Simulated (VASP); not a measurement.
Set up this calculation in VASP 6.6.1, as the native input.

| Item | Value |
| --- | --- |
| Task | single point |
| Functional | PBEsol |
| Potentials or basis | VASP PAW PBE potentials, release 64 (Sc_sv) |
| Cutoff | 500 eV |
| k mesh | 12 × 12 × 8 |
| Occupations | gaussian, width 0.1 eV |
| Spin | no spin polarisation |
| Dipole correction | no |
| Further INCAR settings | ALGO = Normal; EDIFF = 1e-06; NBANDS = 30 |

The structure of Sc lies in POSCAR:

```
Sc
1.0
    5.1686033618      0.0000000001      0.0000000000
   -2.5843016809      4.4761418134      0.0000000000
    0.0000000000      0.0000000000      5.5763480504
Sc
4
Direct
    0.3333333333      0.6666666667      0.5000000000
    0.6666666667      0.3333333333      1.0000000000
    0.6666666667      0.3333333333      0.5000000000
    0.3333333333      0.6666666667      0.0000000000
```

This isn't the form of Sc at room conditions, which is hcp.

The input as run:

INCAR

```
PREC = Accurate
ENCUT = 500
EDIFF = 1E-6
ISMEAR = 0
SIGMA = 0.1
LREAL = F
LASPH = T
NELM = 120
ALGO = Normal
ISIF = 2
LWAVE = F
LCHARG = F
GGA = PS
NBANDS = 30
GGA_COMPAT = F
```

KPOINTS

```
regular mesh
0
Gamma
  12 12 8
```

Potentials or basis: VASP PAW PBE potentials, release 64 (Sc_sv).

Launch:

```sh
$ cat potpaw_PBE.64/Sc_sv/POTCAR > POTCAR
$ mpirun -np 1 vasp_std > vasp.out
```

Results of the run:

```json
{
  "Pressure": "0.0 GPa",
  "Band gap on the k mesh": "zero (bands 22 and 23 overlap by 0.40 eV)"
}
```

Caveat: the PAW data sets were made with another functional, which shifts forces and pressure a little.

Wall time 7.3 min on 1 thread of Intel Xeon 8481C, with other jobs on the host, peak memory 0.4 GiB.
